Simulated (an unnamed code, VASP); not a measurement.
## Two plane-wave programs on In

INCAR

```
PREC = Accurate
ENCUT = 520
EDIFF = 1E-6
ISMEAR = 1
SIGMA = 0.3
LREAL = False
LASPH = True
NELM = 80
ALGO = Normal
ISIF = 2
LWAVE = False
LCHARG = False
NBANDS = 12
```

Contents of KPOINTS:

```
regular mesh
0
Gamma
  12 12 14
```

POSCAR

```
In
1.0
   -1.6019898026      1.6281983263      2.4755659685
    1.6281983263     -1.6019898026      2.4755659685
    1.5260503434      1.5260503434     -2.4583443292
In
1
Direct
    0.0000000000      0.0000000000      0.0000000000
```

Input for the unnamed code:

```yaml
crystal:
  lattice:
    - [-1.6019898026, 1.6281983263, 2.4755659685]
    - [1.6281983263, -1.6019898026, 2.4755659685]
    - [1.5260503434, 1.5260503434, -2.4583443292]
  atoms:
    - { symbol: In, position: [0.0, 0.0, 0.0] }
hamiltonian:
  xc: lda
  pseudopotentials:
    kind: paw
    paw:
      In: "pseudopotentials/In.paw"
basis:
  ecutwfc: 420
  fft_grid_basis: typed
kpoints:
  mp_grid: { grid: [12, 12, 14], shift: [0, 0, 0] }
magnetization:
  spin_polarized: false
scf:
  occupations: { method: methfessel_paxton, width: 0.3 }
  lower_state_search: "off"
output:
  stress: true
```

Alike in both runs: task single point; functional LDA; k mesh 12 × 12 × 14; occupations methfessel-paxton of order 1, width 0.3 eV; no spin polarisation.

|  | VASP | unnamed code |
| --- | --- | --- |
| version | VASP 6.6.1 | unnamed code |
| potentials or method | VASP PAW LDA potentials, release 64 (In_d), cutoff 520 eV | plane waves (420 eV) with PAW, scalar-relativistic |
| valence electrons in the cell | 13 | 13 |

|  | VASP | unnamed code | unnamed code less VASP |
| --- | --- | --- | --- |
| pressure (GPa) | 0.0 | 0.0 | -0.04 |
| traceless stress, the component that is largest in VASP (GPa) | -0.05 | -0.04 | +0.011 |

LDA's correlation is that of Perdew and Zunger in VASP and of Perdew and Wang (1992) in the unnamed code.

Time and hardware:

|  | unnamed code | VASP |
| --- | --- | --- |
| wall time | 4.2 s | not given |
| run on | 2 threads | 1 core |
| processor | Arm Neoverse V1 | AMD EPYC 7R13 |
| launch command | `dft run input.yaml --threads 2 --pin off --max-ram 5120MiB --backend cpu --events-out ev --progress --plain --runs-dir out` | `mpirun -np 1 vasp_std > vasp.out` |

Each run was timed once on a host shared with other jobs, which can slow it. A run may also have computed things that aren't shown. The unnamed code was a development build. These times show the scale of the cost.
